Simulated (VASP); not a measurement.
# C (P6_3/mmc) in VASP: elastic constants with PBE

Aim: the elastic constants of C with PBE.

Program: VASP 6.6.1. These are calculated values, not measurements. Logs are shortened: lines on timing, memory, paths and dates and some standing lists are left out, and cuts for length are marked.

### Step 1. The cell of the first run

It takes space group P6_3/mmc (No. 194, hexagonal). Conventional cell: a = 2.467 Å, b = 2.467 Å, c = 8.700 Å, α = 90.00°, β = 90.00°, γ = 120.00°. C (site symmetry -6m2) has 3 C at 1.42 Å within 1.9 Å. Within 1.9 Å of C (site symmetry -6m2) lie 3 C at 1.42 Å.

### Step 2. Elastic constants, PBE

File INCAR:

```
SYSTEM = C
ALGO = Normal ; EDIFF = 1E-8
ENCUT = 600 ; GGA = PE
IBRION = 6 ; ISIF = 3
ISMEAR = -1 ; KPAR = 4
LASPH = .True. ; LCHARG = .False.
LREAL = .False. ; LWAVE = .False.
NELM = 100 ; NFREE = 2
NSW = 1 ; POTIM = 0.015
PREC = Accurate ; SIGMA = 0.15
```

File KPOINTS:

```
k-points
0
Gamma
  18 18 6
  0 0 0
```

File POSCAR:

```
C
1.0
    2.4665307307      0.0000000000      0.0000000000
   -1.2332653654      2.1360782720      0.0000000000
    0.0000000000      0.0000000000      8.7004927013
C
4
Direct
    0.0000000000      0.0000000000      0.0025000000
    0.0000000000      0.0000000000      0.5025000000
    0.3333333333      0.6666666667      0.0025000000
    0.6666666667      0.3333333333      0.5025000000
```

Potentials or basis: VASP PAW PBE potentials, release 64 (C).

Launch:

```
$ cat potpaw_PBE.64/C/POTCAR > POTCAR
$ mpirun -np 4 vasp_std > vasp.out
```

OUTCAR:

```text
SYSTEM = C
   EDIFF = 1E-8
   ENCUT = 600
   GGA = PE
   IBRION = 6
   ISIF = 3
   ISMEAR = -1
   LASPH = .True.
   LREAL = .False.
   NELM = 100
   NFREE = 2
   NSW = 1
   POTIM = 0.015
   PREC = Accurate

 ion  position               nearest neighbor table
   1  0.000  0.000  0.002-   3 1.42   3 1.42   3 1.42
   2  0.000  0.000  0.502-   4 1.42   4 1.42   4 1.42
   3  0.333  0.667  0.002-   1 1.42   1 1.42   1 1.42
   4  0.667  0.333  0.502-   2 1.42   2 1.42   2 1.42

  LATTYP: Found a hexagonal cell.
 ALAT       =     2.4665307307
 C/A-ratio  =     3.5274211641

  Lattice vectors:

 A1 = (   2.4665307307,   0.0000000000,   0.0000000000)
 A2 = (  -1.2332653654,   2.1360782720,   0.0000000000)
 A3 = (   0.0000000000,   0.0000000000,   8.7004927013)

Analysis of symmetry for initial positions (statically):
=====================================================================
 Subroutine PRICEL returns:
 Original cell was already a primitive cell.

 Routine SETGRP: Setting up the symmetry group for a
 hexagonal supercell.

 Subroutine GETGRP returns: Found 24 space group operations
 (whereof  6 operations were pure point group operations)
 out of a pool of 24 trial point group operations.

The static configuration has the point symmetry C_3v.
 The point group associated with its full space group is D_6h.

Analysis of symmetry for dynamics (positions and initial velocities):
=====================================================================
 Subroutine PRICEL returns:
 Original cell was already a primitive cell.

 Routine SETGRP: Setting up the symmetry group for a
 hexagonal supercell.

 Subroutine GETGRP returns: Found 24 space group operations
 (whereof  6 operations were pure point group operations)
 out of a pool of 24 trial point group operations.

The dynamic configuration has the point symmetry C_3v.
 The point group associated with its full space group is D_6h.

 Subroutine INISYM returns: Found 24 space group operations
 (whereof  6 operations are pure point group operations),
 and found     1 'primitive' translations

----------------------------------------------------------------------------------------

                                     Primitive cell

  volume of cell :      45.8403

  direct lattice vectors                    reciprocal lattice vectors
     2.466530731  0.000000000  0.000000000     0.405427748  0.234073820  0.000000000
    -1.233265365  2.136078272  0.000000000     0.000000000  0.468147639  0.000000000
     0.000000000  0.000000000  8.700492701     0.000000000  0.000000000  0.114936020

  length of vectors
     2.466530731  2.466530731  8.700492701     0.468147639  0.468147639  0.114936020

  position of ions in fractional coordinates (direct lattice)
     0.000000000  0.000000000  0.002500000
     0.000000000  0.000000000  0.502500000
     0.333333333  0.666666667  0.002500000
     0.666666667  0.333333333  0.502500000

  ion indices of the primitive-cell ions
   primitive index   ion index
                 1           1
                 2           2
                 3           3
                 4           4

----------------------------------------------------------------------------------------

 KPOINTS: k-points

[... 119 lines left out ...]

  FORCE on cell =-STRESS in cart. coord.  units (eV):
  Direction    XX          YY          ZZ          XY          YZ          ZX
  --------------------------------------------------------------------------------------
  -------------------------------------------------------------------------------------
  Total        0.0398517      0.0398517     -0.0696120     -0.0000000     -0.0000000     -0.0000000
  in kB        1.3928666      1.3928666     -2.4330292     -0.0000000     -0.0000000     -0.0000000
  external PRESSURE =       0.1175680 kB  Pullay stress =       0.0000000 kB
[... 95 lines left out ...]
  FREE ENERGIE OF THE ION-ELECTRON SYSTEM (eV)
  ---------------------------------------------------
  free  energy   TOTEN  =       -36.8899435591 eV

  energy  without entropy=      -36.8843974063  energy(sigma->0) =      -36.88717048

[... ionic steps 4 to 18 ...]

--------------------------------------- Ionic step       19  -------------------------------------------

 number of electron      16.0000000 magnetization

------------------------ aborting loop because EDIFF is reached ----------------------------------------
[... 71 lines left out ...]
--------------------------------------- Ionic step       21  -------------------------------------------

 number of electron      16.0000000 magnetization

 Free energy of the ion-electron system (eV)
  ---------------------------------------------------
  ext. energy  EPLUGINS =         0.00000000
  ---------------------------------------------------
  free energy    TOTEN  =       -36.91592536 eV

  energy without entropy =      -36.90998140  energy(sigma->0) =      -36.91295338

 E-fermi :   2.6505     XC(G=0):  -8.5961

 val. band max:        2.6505019197   @ k =   0.3333   0.3333   0.0000
 cond. band min:       2.6507609828   @ k =   0.3333   0.3333   0.1667
 fundamental gap:      0.0002590631
 Fermi energy:         2.6505426425

 k-point     1 :       0.0000    0.0000    0.0000
  band No.  band energies     occupation
      1     -16.8779      2.00000
      2     -16.8487      2.00000
      3      -5.1656      2.00000
      4      -4.7448      2.00000
      5      -0.3933      2.00000
      6      -0.3933      2.00000
      7      -0.3910      2.00000
      8      -0.3910      2.00000
      9       5.6844      0.00000
     10       8.8147      0.00000
     11      10.9530      0.00000
     12      10.9557      0.00000
[... 331 lines left out ...]
 k-point    24 :       0.3889    0.1111    0.0000
  band No.  band energies     occupation
      1     -12.1918      2.00000
      2     -12.1737      2.00000
      3      -9.5607      2.00000
      4      -9.5475      2.00000
      5      -4.5913      2.00000
      6      -4.5860      2.00000
      7       0.0116      2.00000
      8       0.2338      2.00000
      9       4.7029      0.00000
     10       4.8751      0.00000
     11      11.2528      0.00000
     12      11.3077      0.00000

 [... further k-points ...]
[... 5 lines left out ...]
  --------------------------------------------------------------------------------------
  -------------------------------------------------------------------------------------
  Total        0.0396163      0.0396163     -0.0733536     -0.0000000      0.0000000     -0.0000000
  in kB        1.3846415      1.3846415     -2.5638033     -0.0000000      0.0000000     -0.0000000
  external PRESSURE =       0.0684933 kB  Pullay stress =       0.0000000 kB
[... 19 lines left out ...]
  FREE ENERGIE OF THE ION-ELECTRON SYSTEM (eV)
  ---------------------------------------------------
  free  energy   TOTEN  =       -36.9159253642 eV

  energy  without entropy=      -36.9099813998  energy(sigma->0) =      -36.91295338

 INTERNAL STRAIN TENSORS FROM STRAINED CELLS
 ============================================

 INTERNAL STRAIN TENSOR FOR ION    1 for displacements in x,y,z  (eV/Angst):
          X           Y           Z          XY          YZ          ZX
  --------------------------------------------------------------------------------
  x     0.00000    -0.00000     0.00000   -10.90563     0.00000    -0.00000
  y   -10.94474    10.99330    -0.00000    -0.00019    -0.00001     0.00027
  z     0.00000     0.00000     0.00000     0.00000     0.00119     0.00000

 INTERNAL STRAIN TENSORS FROM DISPLACED ATOMS
 ============================================

 INTERNAL STRAIN TENSOR FOR ION    1 for displacements in x,y,z  (eV/Angst):
          X           Y           Z          XY          YZ          ZX
  --------------------------------------------------------------------------------
  x     0.00000    -0.00000    -0.00000   -10.91998     0.00000     0.00000
  y   -10.91998    10.91998     0.00000    -0.00000     0.00000     0.00000
  z    -0.00000     0.00000     0.00000     0.00000    -0.00000     0.00000

 INTERNAL STRAIN TENSOR FOR ION    4 for displacements in x,y,z  (eV/Angst):
          X           Y           Z          XY          YZ          ZX
  --------------------------------------------------------------------------------
  x     0.00000    -0.00000    -0.00000   -10.92684     0.00000     0.00000
  y   -10.92684    10.92684    -0.00000    -0.00000     0.00000     0.00000
  z    -0.00000    -0.00000     0.00000    -0.00000     0.00000     0.00000

 Eigenvectors and eigenvalues of the dynamical matrix
 ----------------------------------------------------

   1 f  =   46.499960 THz   292.167862 2PiTHz 1551.071693 cm-1   192.308294 meV
             X         Y         Z           dx          dy          dz
      0.000000  0.000000  0.021751     0.357746   -0.349311   -0.000000
      0.000000  0.000000  4.371998     0.357746   -0.349311   -0.000000
     -0.000000  1.424052  0.021751    -0.357745    0.349311   -0.000000
      1.233265  0.712026  4.371998    -0.357745    0.349311    0.000000
[... 71 lines left out ...]
  12 f/i=    0.000288 THz     0.001810 2PiTHz    0.009611 cm-1     0.001192 meV
             X         Y         Z           dx          dy          dz
      0.000000  0.000000  0.021751     0.000000   -0.000000    0.500006
      0.000000  0.000000  4.371998     0.000000   -0.000000    0.500006
     -0.000000  1.424052  0.021751     0.000000   -0.000000    0.499994
      1.233265  0.712026  4.371998     0.000000   -0.000000    0.499994

--------------------------------------------------------------------------------------------------------

 ELASTIC MODULI CONTR FROM IONIC RELAXATION (kBar)
 Direction    XX          YY          ZZ          XY          YZ          ZX
 --------------------------------------------------------------------------------
 XX        -158.3335    158.3335     -0.0000      0.0000     -0.0000     -0.0000
 YY         158.3335   -158.3335      0.0000      0.0000      0.0000      0.0000
 ZZ          -0.0000      0.0000     -0.0000     -0.0000      0.0000      0.0000
 XY           0.0000      0.0000     -0.0000   -158.3335      0.0000      0.0000
 YZ          -0.0000      0.0000      0.0000      0.0000     -0.0000     -0.0000
 ZX          -0.0000      0.0000      0.0000      0.0000     -0.0000     -0.0000
 --------------------------------------------------------------------------------

 TOTAL ELASTIC MODULI (kBar)
 Direction    XX          YY          ZZ          XY          YZ          ZX
 --------------------------------------------------------------------------------
 XX        8058.8815   1457.2783    -12.4487     -0.0000     -0.0000      0.0000
 YY        1457.2783   8058.8815    -12.4487     -0.0000      0.0000     -0.0000
 ZZ         -12.4487    -12.4487      5.9008      0.0000     -0.0000      0.0000
 XY          -0.0000     -0.0000      0.0000   3300.8016     -0.0000     -0.0000
 YZ          -0.0000      0.0000     -0.0000      0.0000     -2.8777      0.0000
 ZX           0.0000     -0.0000      0.0000     -0.0000      0.0000     -2.8775
 --------------------------------------------------------------------------------
```

Run time: 24 min. Hardware: 4 MPI ranks of Oxide Virtual Turin-like, shared host; peak memory 0.69 GiB.

What came out:

```yaml
Voigt_bulk_modulus: 211 GPa
Highest_phonon_frequency_at_Γ: 1551 cm⁻¹
```

Phonon frequencies in cm⁻¹ (negative: imaginary):
```csv
q point,frequencies
"(0.000, 0.000, 0.000)",0 0 0 6 6 25 871 871 1551 1551 1551 1551
```

Elastic tensor in Voigt notation (GPa, in the Cartesian axes of the cell as first typed):
```
806 146  -1   0   0   0
146 806  -1   0   0   0
 -1  -1   1   0   0   0
  0   0   0   0   0   0
  0   0   0   0   0   0
  0   0   0   0   0 330
```

Clamped-ion elastic tensor (GPa):
```
822 130  -1   0   0   0
130 822  -1   0   0   0
 -1  -1   1   0   0   0
  0   0   0   0   0   0
  0   0   0   0   0   0
  0   0   0   0   0 346
```

Note on the elastic constants: the cell is under a pressure of 0.01 GPa, the mean of the first three numbers on the first "in kB" line of OUTCAR. By the convention of its IBRION = 6 tables, VASP leaves the pressure out of the nine constants of the upper-left block (C11, C12, …, C33). The slopes of stress against strain, which give the moduli and decide stability, include it. So 0.01 GPa was added to those nine, and the others, such as C44, are unchanged. The table in the OUTCAR excerpt is as VASP printed it.

Caveat: the elastic tensor has a negative eigenvalue, so either the cell is unstable as it stands or the mesh is too thin; this functional lacks dispersion, which binds layers or chains, so the pressure and a relaxed spacing across them are unreliable.
